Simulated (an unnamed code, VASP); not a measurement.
# One calculation of GeF5, two programs

```
Ge F
1.0
     4.40940    0.00000    0.00000
    -2.20470    3.81865    0.00000
     0.00000    0.00000    4.71955
Ge F
1 5
Direct
  0.00000 0.00000 0.50000
  0.50000 0.00000 0.00000
  0.00000 0.50000 0.00000
  0.50000 0.50000 0.00000
  0.33333 0.66667 0.00000
  0.66667 0.33333 0.00000
```

Alike in both runs: task relaxation of cell and atoms; functional PBE; k mesh 6 × 6 × 4; occupations gaussian, width 0.1 eV; no spin polarisation.

|  | VASP | unnamed code |
| --- | --- | --- |
| version | VASP 6.6.1 | unnamed code |
| potentials or method | VASP PAW PBE potentials, release 64 (Ge_d, F) | scalar-relativistic, plane waves, PAW |
| plane-wave cutoff (eV) | 800 | 420 |
| valence electrons in the cell | 49 | 49 |

```csv
,VASP,unnamed code,unnamed code less VASP
"gap on the k mesh at the Fermi level, each at its own relaxed structure (eV)",none,none,-
relaxed volume (Å³/atom),15.53,16.20,+0.672
relaxed length of the cell vector where the two differ most in proportion (Å),6.242,6.363,+0.1206
```

A gap of «none» marks a metal or a gap that the smearing closes.

Noted on VASP's run: the volume moved by over 15 %.

Time and hardware:

|  | VASP | unnamed code |
| --- | --- | --- |
| wall time | not given | 210 s |
| run on | 4 cores (one MPI rank each) | 1 thread |
| processor | Intel Xeon Platinum 8259CL (Skylake/Cascade Lake) | Intel Xeon at 2.5 GHz (Skylake/Cascade Lake) |
| launch command | `mpirun -np 4 vasp_std > vasp.out` | `dft run input.yaml --threads 1 --pin off --max-ram 2560MiB --backend cpu --events-out ev --progress --plain --runs-dir out` |

Each time is that of a single run on a host shared with other jobs, which can slow it. The unnamed code's time covers its whole relaxation, of 28 steps. The unnamed code was a development build. These times show the scale of the cost.
